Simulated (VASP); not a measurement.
## LaGa3N4: single point with r2SCAN

The system is LaGa3N4.

```xyz
8
Lattice="3.3331 0.0000 0.0000 -1.6665 2.8865 0.0000 0.0000 0.0000 11.2290" Properties=species:S:1:pos:R:3 pbc="T T T"
Ga    0.0000    1.9243    0.2947
Ga    0.0000    1.9243    5.3420
Ga    1.6665    0.9622    2.8158
La    1.6665    0.9622    8.4228
N     0.0000    1.9243    2.2563
N     0.0000    1.9243    7.2742
N     1.6665    0.9622    4.7821
N     1.6665    0.9622   10.9209
```

```json
{
  "Program": "VASP 6.6.1",
  "Task": "single point",
  "Functional": "r2SCAN",
  "Potentials or basis": "VASP PAW PBE potentials, release 64 (Ga_d, La, N)",
  "Cutoff": "520 eV",
  "k mesh": "12 × 12 × 2",
  "Occupations": "fermi-dirac, width 0.02 eV",
  "Spin": "no spin polarisation"
}
```

The pressure is 0.4 GPa and the largest force is 0.094 eV/Å. The band gap on the k mesh is 1.15 eV (least direct gap 1.67 eV).

Forces in eV/Å, atoms in the order of the input:
```
Ga   0.000  0.000 -0.005
Ga   0.000  0.000 -0.026
Ga   0.000  0.000 -0.019
La   0.000  0.000 -0.019
N    0.000  0.000  0.017
N    0.000  0.000  0.094
N    0.000  0.000  0.013
N    0.000  0.000 -0.054
```

Levels at points of the mesh, in eV from the valence-band top:
| k point | band 32 | band 33 | band 34 | band 35 | band 36 | band 37 | band 38 | band 39 |
| --- | --- | --- | --- | --- | --- | --- | --- | --- |
| (0.00, 0.00, 0.00) | -0.87 | -0.82 | -0.52 | -0.52 | 1.15 | 2.61 | 3.18 | 3.41 |
| (0.50, 0.00, 0.00) | -1.55 | -1.49 | -1.15 | -0.76 | 1.89 | 3.48 | 4.20 | 4.32 |
| (0.00, 0.00, 0.50) | -0.90 | -0.59 | -0.50 | -0.50 | 1.40 | 2.18 | 3.13 | 3.51 |
| (0.50, 0.00, 0.50) | -1.86 | -1.41 | -1.12 | -1.01 | 1.98 | 3.65 | 4.20 | 4.32 |

Run time: 12 min on 1 thread of AMD EPYC 9R45 (Zen 5) (shared host), peak memory 0.35 GiB.

Caveat: the PAW data sets were made with another functional, which shifts forces and pressure a little; spin-orbit coupling is left out, which moves the levels of the heavy elements. A k mesh can miss the band edges.
